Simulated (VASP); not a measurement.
Set up this calculation in VASP 6.6.1, as the native input.

```yaml
Task: relaxation of cell and atoms
Functional: PBE
Potentials_or_basis: VASP PAW PBE potentials, release 64 (B, P)
Cutoff: 600 eV
k_mesh: 12 × 12 × 12
Occupations: gaussian, width 0.02 eV
Spin: no spin polarisation
Dipole_correction: no
Further_INCAR_settings: ALGO = Normal; EDIFF = 1e-06; IBRION = 2; EDIFFG = -0.01; NSW = 100; ISIF = 3
```

The structure of BP lies in POSCAR:

```
BP
1.0
    1.6076432008      0.9281732347      8.7399605541
   -1.6076432008      0.9281732347      8.7399605541
    0.0000000000     -1.8563464694      8.7399605541
B P
2 2
Direct
    0.9182239700      0.9182239700      0.9182239700
    0.0817760300      0.0817760300      0.0817760300
    0.2516040058      0.2516040058      0.2516040058
    0.7483959942      0.7483959942      0.7483959942
```

This cell differs from its parent crystal: atoms taken out.

The input as run:

INCAR

```
ALGO = Normal
EDIFF = 1E-6
EDIFFG = -0.01
ENCUT = 600
GGA = PE
IBRION = 2
ISIF = 3
ISMEAR = 0
LASPH = T
LCHARG = F
LREAL = F
LWAVE = F
NELM = 60
NSW = 100
PREC = Accurate
SIGMA = 0.02
```

KPOINTS

```
k-points
0
Gamma
  12 12 12
```

Potentials or basis: VASP PAW PBE potentials, release 64 (B, P).

Run with:

```sh
$ cat potpaw_PBE.64/B/POTCAR potpaw_PBE.64/P/POTCAR > POTCAR
$ mpirun -np 1 vasp_std > vasp.out
```

Results of the run:

```json
{
 "Relaxed volume": "20.59 Å³/atom",
 "Relaxed cell": "a = 9.405 Å, b = 9.405 Å, c = 9.405 Å, α = 19.66°, β = 19.66°, γ = 19.66°",
 "Space group after relaxing (to 0.1 Å)": "R-3m (No. 166)",
 "Energy gained by relaxing": "0.7 meV/atom",
 "Ionic steps": "11",
 "Pressure after relaxing": "0.1 GPa",
 "Largest force after relaxing": "0.007 eV/Å",
 "Band gap on the k mesh": "0.79 eV"
}
```

Caveat: the cell differs from its parent crystal (atoms taken out); semilocal functionals underestimate gaps, and a narrow one can read as zero.

Run time: 83 min on 1 thread of AMD EPYC 9R45 96-Core Processor (Zen 5), on a shared host, peak memory 0.9 GiB.
